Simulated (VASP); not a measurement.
# Mo13HS26 (a cell with a defect) in VASP: single point with PBE

Aim: the single point of Mo13HS26 (a cell with a defect) with PBE.

All numbers are computed with VASP 6.6.1; they aren't measurements. Logs are shortened: lines on timing, memory, paths and dates and some standing lists are left out, and cuts for length are marked.

## Step 1: The cell of the first run

The cell holds a defect, 40 atoms: a = 9.965 Å, b = 9.965 Å, c = 9.965 Å, α = 70.38°, β = 70.38°, γ = 70.38°.

## Step 2: Single point, PBE (with an interstitial atom, then relaxed in part)

Contents of INCAR:

```
SYSTEM = Mo13HS26
ALGO = Normal
EDIFF = 1E-6
ENCUT = 520
GGA = PE
ISIF = 2
ISMEAR = 0
LASPH = .TRUE.
LCHARG = .FALSE.
LREAL = Auto
LUSENCCL = .FALSE.
LWAVE = .FALSE.
NBANDS = 196
NELECT = 338.0
NELM = 80
PREC = Accurate
SIGMA = 0.01
```

Contents of KPOINTS:

```
Automatic mesh
0
Gamma
  2 2 2
  0.5 0.5 0.5
```

Contents of POSCAR:

```
Mo13HS26
1.0
    1.5925883332      6.4363691201      7.4383206521
   -6.3703533327     -1.8389626057      7.4383206521
    4.7777649996     -4.5974065144      7.4383206521
Mo S H
13 26 1
Direct
    0.0743137832      0.6885326646      0.2351939795
    0.9983132592      0.9962109889      1.0031218565
    0.1525763536      0.3801279354      0.4651709498
    0.3048628622      0.7654703616      0.9275986568
    0.3826260744      0.4578883887      0.1575906604
    0.5307261091      0.8435095783      0.6223460623
    0.7681513239      0.9224190220      0.3056802730
    0.2281361507      0.0736489605      0.6959225219
    0.4602379271      0.1495802618      0.3882525776
    0.6133345125      0.5355164749      0.8493987803
    0.6902001879      0.2277987743      0.0798675436
    0.8472839770      0.6059696917      0.5433002871
    0.9209642200      0.3034043171      0.7733636440
    0.4775146031      0.0924302585      0.6385084319
    0.4020303369      0.3990956825      0.4070475051
    0.5540559706      0.7850010649      0.8695204025
    0.7097192182      0.1695836064      0.3290766371
    0.7836300584      0.8588975518      0.5585802511
    0.9400747394      0.2456898428      0.0224677295
    0.1704750255      0.3227049799      0.7150496128
    0.6321212287      0.4772151408      0.0989190061
    0.8636129485      0.5527873228      0.7921502062
    0.0170299225      0.9387672591      0.2525379678
    0.0944603479      0.6293224214      0.4846493313
    0.2473658468      0.0153738365      0.9454500056
    0.3237875398      0.7073428507      0.1770800713
    0.3356168834      0.9535128082      0.4976885905
    0.2622478292      0.2590764258      0.2667420166
    0.4127035359      0.6433644929      0.7308919735
    0.5680457242      0.0310914784      0.1876164115
    0.6503161086      0.7254758722      0.4256975901
    0.7997690085      0.1055589248      0.8821378863
    0.0302592598      0.1824599510      0.5747882700
    0.4918150204      0.3375276028      0.9587910963
    0.7226708367      0.4108710637      0.6533227166
    0.8782596875      0.7978988282      0.1105074837
    0.9558039972      0.4879291944      0.3431268872
    0.1072151347      0.8750535613      0.8052474299
    0.1838336069      0.5670574604      0.0371740015
    0.5886787620      0.6632884045      0.3656664636
```

Potentials or basis: VASP PAW PBE potentials, release 64 (Mo_sv, S, H).

Run with:

```sh
$ cat potpaw_PBE.64/Mo_sv/POTCAR potpaw_PBE.64/S/POTCAR potpaw_PBE.64/H/POTCAR > POTCAR
$ mpirun -np 1 vasp_std > vasp.out
```

OUTCAR:

```text
SYSTEM = Mo13HS26
   EDIFF = 1E-6
   ENCUT = 520
   GGA = PE
   ISIF = 2
   ISMEAR = 0
   LASPH = .TRUE.
   LREAL = Auto
   NELECT = 338.0
   NELM = 80
   PREC = Accurate

 ion  position               nearest neighbor table
   1  0.074  0.689  0.235-  39 2.41  26 2.41  37 2.42  24 2.42  36 2.42  23 2.42  12 3.18   7 3.18
                             4 3.18   3 3.19   5 3.19   2 3.19
   2  0.998  0.996  0.003-  36 2.41  38 2.41  25 2.41  23 2.41  32 2.41  19 2.41   7 3.14   4 3.18
                            13 3.18   8 3.18   1 3.19  11 3.19
   3  0.153  0.380  0.465-  37 2.41  24 2.41  28 2.41  15 2.41  33 2.41  20 2.41  12 3.15   8 3.18
                             5 3.18   9 3.18   1 3.19  13 3.19
   4  0.305  0.765  0.928-  29 2.41  16 2.41  39 2.41  26 2.41  25 2.41  38 2.41   6 3.15   2 3.18
                             5 3.18   1 3.18  10 3.19   8 3.19
   5  0.383  0.458  0.158-  34 2.41  28 2.41  39 2.41  15 2.41  26 2.41  21 2.41   4 3.18   3 3.18
                            11 3.18  10 3.19   1 3.19   9 3.19
   6  0.531  0.844  0.622-  31 2.38  14 2.41  16 2.41  27 2.41  29 2.41  18 2.43   8 3.14   4 3.15
                            10 3.18   9 3.18   7 3.28  12 3.28
   7  0.768  0.922  0.306-  31 2.38  23 2.41  17 2.41  36 2.41  30 2.41  18 2.43   2 3.14  11 3.15
                             9 3.18   1 3.18  12 3.28   6 3.28
   8  0.228  0.074  0.696-  27 2.41  33 2.41  20 2.41  14 2.41  38 2.41  25 2.41   6 3.14   3 3.18
                            13 3.18   2 3.18   9 3.19   4 3.19
   9  0.460  0.150  0.388-  28 2.41  15 2.41  30 2.42  17 2.42  27 2.42  14 2.42   7 3.18   6 3.18
[... 11 lines left out ...]
  16  0.554  0.785  0.870-   6 2.41   4 2.41  10 2.42
  17  0.710  0.170  0.329-   7 2.41  11 2.41   9 2.42
  18  0.784  0.859  0.559-   6 2.43  12 2.43   7 2.43
  19  0.940  0.246  0.022-  13 2.41  11 2.41   2 2.41
[... 9 lines left out ...]
  29  0.413  0.643  0.731-   4 2.41   6 2.41  10 2.42
  30  0.568  0.031  0.188-  11 2.41   7 2.41   9 2.42
  31  0.650  0.725  0.426-  40 1.37  12 2.38   6 2.38   7 2.38
  32  0.800  0.106  0.882-  13 2.41   2 2.41  11 2.41
  33  0.030  0.182  0.575-   8 2.41  13 2.41   3 2.41
  34  0.492  0.338  0.959-   5 2.41  10 2.41  11 2.41
  35  0.723  0.411  0.653-  13 2.41  12 2.41  10 2.42
  36  0.878  0.798  0.111-   2 2.41   7 2.41   1 2.42
  37  0.956  0.488  0.343-   3 2.41  12 2.41   1 2.42
  38  0.107  0.875  0.805-   2 2.41   8 2.41   4 2.41
  39  0.184  0.567  0.037-   5 2.41   1 2.41   4 2.41
  40  0.589  0.663  0.366-  31 1.37

  LATTYP: Found a trigonal (rhomboedric) cell.
 ALAT       =     9.9645270421
 COS(alpha) =     0.3358486993

  Lattice vectors:

 A1 = (   1.5925883332,   6.4363691201,   7.4383206521)
 A2 = (  -6.3703533327,  -1.8389626057,   7.4383206521)
 A3 = (   4.7777649996,  -4.5974065144,   7.4383206521)

Analysis of symmetry for initial positions (statically):
=====================================================================
 Subroutine PRICEL returns:
 Original cell was already a primitive cell.

[... 190 lines left out ...]
   EFERMI =   0.00;   METHOD = LEGACY
   ISMEAR =     0;   SIGMA  =   0.01  broadening in eV -4-tet -1-fermi 0-gaus
   EFERMI_NEDOS =   21; number of points for ismear=-14 and -15
   IALGO  =     38    algorithm
   IMIX   =      4    mixing-type and parameters
     AMIX     =   0.40;   BMIX     =  1.00
     AMIX_MAG =   1.60;   BMIX_MAG =  1.00
  volume/ion in A,a.u.               =      21.24       143.34
  Fermi-wavevector in a.u.,A,eV,Ry     =   1.204042  2.275310 19.724610  1.449718
  Thomas-Fermi vector in A             =   2.339779
   LORBIT       =      0    0 simple, 1 ext, 2 COOP (PROOUT), +10 PAW based schemes
   GGA     = PE    functional components
   LHFCALC =     F    Hartree Fock is set to
   AEXX    =    0.0000 exact exchange contribution
   IVDW    =     0    specifies the selected vdW correction
   LEPSILON=     F    determine dielectric tensor
   LRPA    =     F    only Hartree local field effects (RPA)
 non-spin polarized calculation
 Gauss-broadening in eV      SIGMA  =   0.01
  energy-cutoff  :      520.00
  volume of cell :      849.60
 maximum number of plane-waves:     22888
 NGX is ok and might be reduce to    80

 number of electron     337.9999999 magnetization

 Free energy of the ion-electron system (eV)
  ---------------------------------------------------
  ext. energy  EPLUGINS =         0.00000000
  ---------------------------------------------------
  free energy    TOTEN  =      -291.97168337 eV

  energy without entropy =     -291.97168337  energy(sigma->0) =     -291.97168337

 E-fermi :   4.6772     XC(G=0):  -9.4069

 val. band max:        4.5634034239   @ k =   0.2500   0.2500   0.2500
 cond. band min:       6.3079184607   @ k =   0.2500   0.2500   0.2500
 fundamental gap:      1.7445150368
 Fermi energy:         4.6772442516

 k-point     1 :       0.2500    0.2500    0.2500
  band No.  band energies     occupation
      1     -56.4077      2.00000
      2     -56.3976      2.00000
      3     -56.3964      2.00000
      4     -56.2916      2.00000
      5     -56.2820      2.00000
      6     -56.2819      2.00000
[... 725 lines left out ...]
    180       6.7991      0.00000
    181       6.8765      0.00000
 [bands above 181 left out]

------------------------ aborting loop because EDIFF is reached ----------------------------------------

  FORCE on cell =-STRESS in cart. coord.  units (eV):
  Direction    XX          YY          ZZ          XY          YZ          ZX
  --------------------------------------------------------------------------------------
  -------------------------------------------------------------------------------------
  Total       -8.4846375     -8.4850270    -11.6222562     -0.0026760     -0.0101858      0.0211941
  in kB      -16.0002934    -16.0010279    -21.9172012     -0.0050463     -0.0192084      0.0399677
  external PRESSURE =     -17.9728408 kB  Pullay stress =       0.0000000 kB

 VOLUME and BASIS-vectors are now :
 -----------------------------------------------------------------------------
  energy-cutoff  :      520.00
  volume of cell :      849.60
      direct lattice vectors                 reciprocal lattice vectors
     1.592588333  6.436369120  7.438320652     0.024150333  0.097602409  0.044812983
    -6.370353333 -1.838962606  7.438320652    -0.096601332 -0.027886402  0.044812983
     4.777765000 -4.597406514  7.438320652     0.072450999 -0.069716006  0.044812983

 POSITION                                       TOTAL-FORCE (eV/Angst)
 -----------------------------------------------------------------------------------
     -3.14414     -1.86916      7.42374         0.000782      0.000838      0.001643
     -4.74140      4.57917     14.85913         0.001499      0.001068      0.000086
      0.04392     -1.85558      7.42252        -0.000432     -0.001594     -0.001031
      0.04105     -3.71001     14.86126        -0.000978      0.001320      0.001311
     -1.55461      0.89617      7.42423         0.001652     -0.001694      0.001344
     -1.55480     -0.99641     14.85122         0.001608     -0.009883      0.006407
[... 32 lines left out ...]
     -3.14198     -0.03048      5.86188         0.003019     -0.001461      0.012205
     -1.54079      0.88807     12.03248        -0.010467      0.005808      0.069278
 -----------------------------------------------------------------------------------
    total drift:                               -0.004005      0.001460     -0.001687

  FREE ENERGIE OF THE ION-ELECTRON SYSTEM (eV)
  ---------------------------------------------------
  free  energy   TOTEN  =      -291.9716833679 eV

  energy  without entropy=     -291.9716833679  energy(sigma->0) =     -291.97168337
```

Wall time 3.4 min (1 × NVIDIA H100 80GB with 1 thread of AMD EPYC 7R13 (Zen 3), shared host); peak memory 2 GiB.

Results:

| Quantity | Value |
| --- | --- |
| Free energy | -291.9717 eV |
| Largest force | 0.084 eV/Å |

Forces in eV/Å, atoms in the order of the input:
```
Mo   0.001  0.001  0.002
Mo   0.001  0.001  0.000
Mo   0.000 -0.002 -0.001
Mo  -0.001  0.001  0.001
Mo   0.002 -0.002  0.001
Mo   0.002 -0.010  0.006
Mo  -0.006  0.004  0.009
Mo   0.003 -0.001  0.000
Mo  -0.003 -0.002  0.002
Mo   0.003 -0.002 -0.001
Mo   0.001 -0.001 -0.001
Mo   0.009  0.004  0.007
Mo   0.001 -0.001  0.002
S    0.002  0.000 -0.011
S    0.002  0.000 -0.010
S    0.001  0.002 -0.013
S    0.000 -0.001 -0.016
S    0.000  0.000 -0.009
S   -0.003  0.002 -0.014
S    0.001  0.001 -0.012
S   -0.003  0.000 -0.012
S    0.000  0.000 -0.013
S   -0.002 -0.001 -0.015
S   -0.001  0.001 -0.011
S    0.001 -0.002 -0.010
S   -0.003  0.002 -0.013
S    0.001  0.000  0.011
S    0.000 -0.001  0.012
S   -0.001  0.000  0.012
S    0.001  0.000  0.013
S   -0.001  0.002 -0.084
S    0.001  0.001  0.013
S   -0.001  0.000  0.012
S    0.000  0.000  0.011
S   -0.001  0.000  0.012
S    0.001 -0.001  0.012
S    0.000  0.000  0.011
S   -0.001 -0.001  0.012
S    0.003 -0.001  0.012
H   -0.010  0.006  0.069
```

Caveat: the cell carries a net charge on a neutralising background, which shifts energy and pressure; the cell differs from its parent crystal (with an interstitial atom, then relaxed in part); the cell is charged against a uniform background, so pressure and absolute levels hang on convention.
